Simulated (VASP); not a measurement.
# TaN (R-3m) in VASP: relaxation of cell and atoms with PBE

Aim: the relaxation of cell and atoms of TaN with PBE.

All numbers are computed with VASP 6.6.1; they aren't measurements. Logs are shortened: lines on timing, memory, paths and dates and some standing lists are left out, and cuts for length are marked.

## Step 1: The cell of the first run

It takes space group R-3m (No. 166, trigonal). The conventional cell has a = 3.118 Å, b = 3.118 Å, c = 7.680 Å, α = 90.00°, β = 90.00°, γ = 120.00°. Ta (site symmetry -3m) has 6 N at 2.21 Å within 2.9 Å. Within 2.9 Å of N (site symmetry -3m) lie 6 Ta at 2.21 Å.

## Step 2: Relaxation of cell and atoms, PBE

INCAR reads:

```
SYSTEM = TaN
ALGO = Normal
EDIFF = 1E-6
EDIFFG = -0.005
ENCUT = 600
GGA = PE
IBRION = 2
ISIF = 3
ISMEAR = 0
LASPH = .TRUE.
LCHARG = .FALSE.
LREAL = .FALSE.
LWAVE = .FALSE.
NELM = 60
NSW = 100
PREC = Accurate
SIGMA = 0.1
```

KPOINTS reads:

```
k-points
0
G
  12 12 6
  0 0 0
```

POSCAR reads:

```
TaN
1.0
    3.1182143036      0.0000002921      0.0000000000
   -1.5591074048      2.7004526553      0.0000000000
    0.0000000000      0.0000000000      7.6801128954
Ta N
3 3
Direct
    0.0000000000      0.0000000000      0.0000000000
    0.3333333333      0.6666666667      0.3333333333
    0.6666666667      0.3333333333      0.6666666667
    0.6666666667      0.3333333333      0.1666666667
    0.0000000000      0.0000000000      0.5000000000
    0.3333333333      0.6666666667      0.8333333333
```

Potentials or basis: VASP PAW PBE potentials, release 64 (Ta_pv, N).

Started as:

```sh
$ cat potpaw_PBE.64/Ta_pv/POTCAR potpaw_PBE.64/N/POTCAR > POTCAR
$ mpirun -np 1 vasp_std > vasp.out
```

OUTCAR:

```text
SYSTEM = TaN
   EDIFF = 1E-6
   EDIFFG = -0.005
   ENCUT = 600
   GGA = PE
   IBRION = 2
   ISIF = 3
   ISMEAR = 0
   LASPH = .TRUE.
   LREAL = .FALSE.
   NELM = 60
   NSW = 100
   PREC = Accurate

 ion  position               nearest neighbor table
   1  0.000  0.000  0.000-   4 2.21   6 2.21   4 2.21   6 2.21   4 2.21   6 2.21   2 3.13   3 3.13
                             2 3.13   3 3.13   3 3.13   2 3.13
   2  0.333  0.667  0.333-   4 2.21   4 2.21   4 2.21   5 2.21   5 2.21   5 2.21   1 3.13   1 3.13
                             1 3.13   3 3.13   3 3.13   3 3.13
   3  0.667  0.333  0.667-   6 2.21   6 2.21   6 2.21   5 2.21   5 2.21   5 2.21   1 3.13   1 3.13
                             1 3.13   2 3.13   2 3.13   2 3.13
   4  0.667  0.333  0.167-   2 2.21   2 2.21   2 2.21   1 2.21   1 2.21   1 2.21
   5  0.000  0.000  0.500-   2 2.21   3 2.21   3 2.21   2 2.21   3 2.21   2 2.21
   6  0.333  0.667  0.833-   3 2.21   3 2.21   3 2.21   1 2.21   1 2.21   1 2.21

  LATTYP: Found a hexagonal cell.
 ALAT       =     3.1182143036
 C/A-ratio  =     2.4629843069

  Lattice vectors:

 A1 = (   3.1182143036,   0.0000002921,   0.0000000000)
 A2 = (  -1.5591074048,   2.7004526553,   0.0000000000)
 A3 = (   0.0000000000,   0.0000000000,   7.6801128954)

Analysis of symmetry for initial positions (statically):
=====================================================================
 Subroutine PRICEL returns following result:

  LATTYP: Found a trigonal (rhomboedric) cell.
 ALAT       =     3.1296772180
 COS(alpha) =     0.5036559432

  Lattice vectors:

 A1 = (   1.5591072360,  -0.9001507876,   2.5600376315)
 A2 = (  -0.0000001688,   1.8003018677,   2.5600376315)
 A3 = (  -1.5591070672,  -0.9001510800,   2.5600376323)

   3 primitive cells build up your supercell.

 Routine SETGRP: Setting up the symmetry group for a
 hexagonal supercell.

 Subroutine GETGRP returns: Found 12 space group operations
 (whereof 12 operations were pure point group operations)
 out of a pool of 24 trial point group operations.

The static configuration has the point symmetry D_3d.

Analysis of symmetry for dynamics (positions and initial velocities):
=====================================================================
 Subroutine PRICEL returns following result:

  LATTYP: Found a trigonal (rhomboedric) cell.
 ALAT       =     3.1296772180
 COS(alpha) =     0.5036559432

  Lattice vectors:

 A1 = (   1.5591072360,  -0.9001507876,   2.5600376315)
 A2 = (  -0.0000001688,   1.8003018677,   2.5600376315)
 A3 = (  -1.5591070672,  -0.9001510800,   2.5600376323)

   3 primitive cells build up your supercell.

 Routine SETGRP: Setting up the symmetry group for a
 hexagonal supercell.

 Subroutine GETGRP returns: Found 12 space group operations
 (whereof 12 operations were pure point group operations)
 out of a pool of 24 trial point group operations.

The dynamic configuration has the point symmetry D_3d.

 Subroutine INISYM returns: Found 12 space group operations
 (whereof 12 operations are pure point group operations),
 and found     3 'primitive' translations

----------------------------------------------------------------------------------------

                                     Primitive cell

  volume of cell :      21.5570

  direct lattice vectors                    reciprocal lattice vectors
     1.559107236 -0.900150788  2.560037632     0.320696385 -0.185154104  0.130206419
    -0.000000169  1.800301868  2.560037632    -0.000000035  0.370308268  0.130206419
    -1.559107067 -0.900151080  2.560037632    -0.320696350 -0.185154164  0.130206419

  length of vectors
     3.129677218  3.129677218  3.129677219     0.392532706  0.392532706  0.392532706

  position of ions in fractional coordinates (direct lattice)
     0.000000000  0.000000000  0.000000000
     0.500000000  0.500000000  0.500000000

  ion indices of the primitive-cell ions
   primitive index   ion index
                 1           1
                 2           4

----------------------------------------------------------------------------------------

 KPOINTS: k-points

Automatic generation of k-mesh.
 Grid dimensions read from file:
 generate k-points for:   12   12    6

 Generating k-lattice:

  Cartesian coordinates                     Fractional coordinates (reciprocal lattice)
     0.026724696  0.015429514  0.000000000     0.083333333  0.000000000  0.000000000
    -0.000000003  0.030859022  0.000000000     0.000000000  0.083333333  0.000000000
     0.000000000  0.000000000  0.021701070     0.000000000  0.000000000  0.166666667

  Length of vectors
     0.030859022  0.030859022  0.021701070

  Shift w.r.t. Gamma in fractional coordinates (k-lattice)
     0.000000000  0.000000000  0.000000000

 Subroutine IBZKPT returns following result:
 ===========================================

 Found    100 irreducible k-points:

 Following reciprocal coordinates:
            Coordinates               Weight
  0.000000  0.000000  0.000000      1.000000
  0.083333  0.000000  0.000000      6.000000
  0.166667  0.000000  0.000000      6.000000
  0.250000  0.000000  0.000000      6.000000
  0.333333  0.000000  0.000000      6.000000
  0.416667  0.000000  0.000000      6.000000
[... 16 lines left out ...]
  0.166667  0.000000  0.166667      6.000000
  0.000000  0.166667  0.166667      6.000000
 [... further k-points ...]
   k-points           NKPTS =    100   k-points in BZ     NKDIM =    100   number of bands    NBANDS=     28
   number of dos      NEDOS =    301   number of ions     NIONS =      6
   total plane-waves  NPLWV =  50176
   dimension x,y,z NGX =    28 NGY =   28 NGZ =   64
   dimension x,y,z NGXF=    56 NGYF=   56 NGZF=  128
   ions per type =               3   3
   NGX,Y,Z   is equivalent  to a cutoff of  14.93, 14.93, 13.85 a.u.
   NGXF,Y,Z  is equivalent  to a cutoff of  29.86, 29.86, 27.71 a.u.
 SYSTEM =  TaN
   PREC   = accura    normal or accurate (medium, high low for compatibility)
   ISTART =      0    job   : 0-new  1-cont  2-samecut
   ICHARG =      2    charge: 1-file 2-atom 10-const
   ISPIN  =      1    spin polarized calculation?
   LNONCOLLINEAR =      F non collinear calculations
   LSORBIT =      F    spin-orbit coupling
   LASPH  =      T    aspherical Exc in radial PAW
   ENCUT  =  600.0 eV  44.10 Ry    6.64 a.u.   6.23  6.23 15.34*2*pi/ulx,y,z
   NELM   =     60;   NELMIN=  2; NELMDL= -5     # of ELM steps
   EDIFF  = 0.1E-05   stopping-criterion for ELM
   LREAL  =      F    real-space projection
   EDIFFG = -.5E-02   stopping-criterion for IOM
   NSW    =    100    number of steps for IOM
   IBRION =      2    ionic relax: 0-MD 1-quasi-New 2-CG
   NFREE  =      1    steps in history (QN), initial steepest desc. (CG)
   ISIF   =      3    stress and relaxation
   ISYM   =      2    0-nonsym 1-usesym 2-fastsym
   POTIM  = 0.5000    time-step for ionic-motion
   TEBEG  =    0.0;   TEEND  =   0.0 temperature during run
   PSTRESS=    0.0 pullay stress
   NELECT =      48.0000    total number of electrons
   NUPDOWN=      -1.0000    fix difference up-down
   EMIN   =  10.00;   EMAX   =-10.00  energy-range for DOS
   EFERMI =   0.00;   METHOD = LEGACY
   ISMEAR =     0;   SIGMA  =   0.10  broadening in eV -4-tet -1-fermi 0-gaus
   EFERMI_NEDOS =   21; number of points for ismear=-14 and -15
   IALGO  =     38    algorithm
   IMIX   =      4    mixing-type and parameters
     AMIX     =   0.40;   BMIX     =  1.00
     AMIX_MAG =   1.60;   BMIX_MAG =  1.00
  volume/ion in A,a.u.               =      10.78        72.74
  Fermi-wavevector in a.u.,A,eV,Ry     =   1.482240  2.801027 29.892481  2.197035
  Thomas-Fermi vector in A             =   2.596051
   LORBIT       =      0    0 simple, 1 ext, 2 COOP (PROOUT), +10 PAW based schemes
   GGA     = PE    functional components
   LHFCALC =     F    Hartree Fock is set to
   AEXX    =    0.0000 exact exchange contribution
   IVDW    =     0    specifies the selected vdW correction
   LEPSILON=     F    determine dielectric tensor
   LRPA    =     F    only Hartree local field effects (RPA)
 conjugate gradient relaxation of ions
 non-spin polarized calculation
 Gauss-broadening in eV      SIGMA  =   0.10
  energy-cutoff  :      600.00
  volume of cell :       64.67
 maximum number of plane-waves:      2191
 NGX is ok and might be reduce to    28

--------------------------------------- Ionic step        1  -------------------------------------------

 number of electron      48.0000001 magnetization

 Free energy of the ion-electron system (eV)
  ---------------------------------------------------
  ext. energy  EPLUGINS =         0.00000000
  ---------------------------------------------------
  free energy    TOTEN  =       -65.48964809 eV

  energy without entropy =      -65.47559460  energy(sigma->0) =      -65.48262135

------------------------ aborting loop because EDIFF is reached ----------------------------------------

  FORCE on cell =-STRESS in cart. coord.  units (eV):
  Direction    XX          YY          ZZ          XY          YZ          ZX
  --------------------------------------------------------------------------------------
  -------------------------------------------------------------------------------------
  Total        0.3666090      0.3666090     -0.1328584     -0.0000000     -0.0000000      0.0000000
  in kB        9.0824613      9.0824613     -3.2914674     -0.0000000     -0.0000000      0.0000000
  external PRESSURE =       4.9578184 kB  Pullay stress =       0.0000000 kB
[... 145 lines left out ...]
  energy  without entropy=      -65.4770218036  energy(sigma->0) =      -65.48416381

--------------------------------------- Ionic step        5  -------------------------------------------

 number of electron      48.0000001 magnetization

 Free energy of the ion-electron system (eV)
  ---------------------------------------------------
  ext. energy  EPLUGINS =         0.00000000
  ---------------------------------------------------
  free energy    TOTEN  =       -65.49180244 eV

  energy without entropy =      -65.47762457  energy(sigma->0) =      -65.48471351

 E-fermi :   9.3623     XC(G=0): -13.3542

 val. band max:        9.3580075360   @ k =   0.0000   0.0833   0.3333
 cond. band min:       9.3650734354   @ k =  -0.1667   0.4167   0.3333
 fundamental gap:      0.0070658993
 Fermi energy:         9.3623125045

 k-point     1 :       0.0000    0.0000    0.0000
  band No.  band energies     occupation
      1     -27.0472      2.00000
      2     -27.0472      2.00000
      3     -26.4987      2.00000
      4     -26.4987      2.00000
      5     -26.4986      2.00000
      6     -26.4986      2.00000
[... 733 lines left out ...]
     27      10.1214      0.00000
     28      10.7388      0.00000

 [... further k-points ...]

------------------------ aborting loop because EDIFF is reached ----------------------------------------

  FORCE on cell =-STRESS in cart. coord.  units (eV):
  Direction    XX          YY          ZZ          XY          YZ          ZX
  --------------------------------------------------------------------------------------
  -------------------------------------------------------------------------------------
  Total        0.0013717      0.0013717      0.0148475     -0.0000000     -0.0000000      0.0000000
  in kB        0.0339333      0.0339333      0.3673093     -0.0000000     -0.0000000      0.0000000
  external PRESSURE =       0.1450587 kB  Pullay stress =       0.0000000 kB
[... 21 lines left out ...]
  FREE ENERGIE OF THE ION-ELECTRON SYSTEM (eV)
  ---------------------------------------------------
  free  energy   TOTEN  =       -65.4918024421 eV

  energy  without entropy=      -65.4776245732  energy(sigma->0) =      -65.48471351

 reached required accuracy - stopping structural energy minimisation
```

It took 15 min on 1 thread of AMD EPYC 7R43 (Zen 3), shared host; peak memory 0.29 GiB.

Results:

| Property | Result |
| --- | --- |
| Free energy | -65.4918 eV |
| Relaxed volume | 10.79 Å³/atom |
| Relaxed cell | a = 3.133 Å, b = 3.133 Å, c = 7.621 Å, α = 90.00°, β = 90.00°, γ = 120.00° |
| Space group after relaxing (to 0.1 Å) | Fm-3m (No. 225) |
| Energy gained by relaxing | 0.4 meV/atom |
| Ionic steps | 5 |
| Pressure after relaxing | 0.0 GPa |
| Band gap on the k mesh | zero (bands 24 and 25 overlap by 3.22 eV) |

Step by step:
```tsv
step	energy change (eV)	largest force (eV/Å)	pressure (GPa)	volume (Å³)
1	0.0000	0.0000	0.50	64.67
2	-0.0005	0.0000	-1.10	64.98
3	-0.0007	0.0000	-0.54	64.87
4	-0.0017	0.0000	-0.32	64.83
5	-0.0022	0.0000	0.01	64.76
```

Final structure:
```xyz
6
Lattice="3.1325 0.0000 0.0000 -1.5663 2.7129 0.0000 0.0000 0.0000 7.6209" Properties=species:S:1:pos:R:3 pbc="T T T"
Ta    0.0000    0.0000    0.0000
Ta    0.0000    1.8086    2.5403
Ta    1.5663    0.9043    5.0806
N     1.5663    0.9043    1.2702
N     0.0000    0.0000    3.8105
N     0.0000    1.8086    6.3508
```

Caveat: the highest band is partly filled, so the run has too few bands; spin-orbit coupling is left out, which moves the levels of the heavy elements.
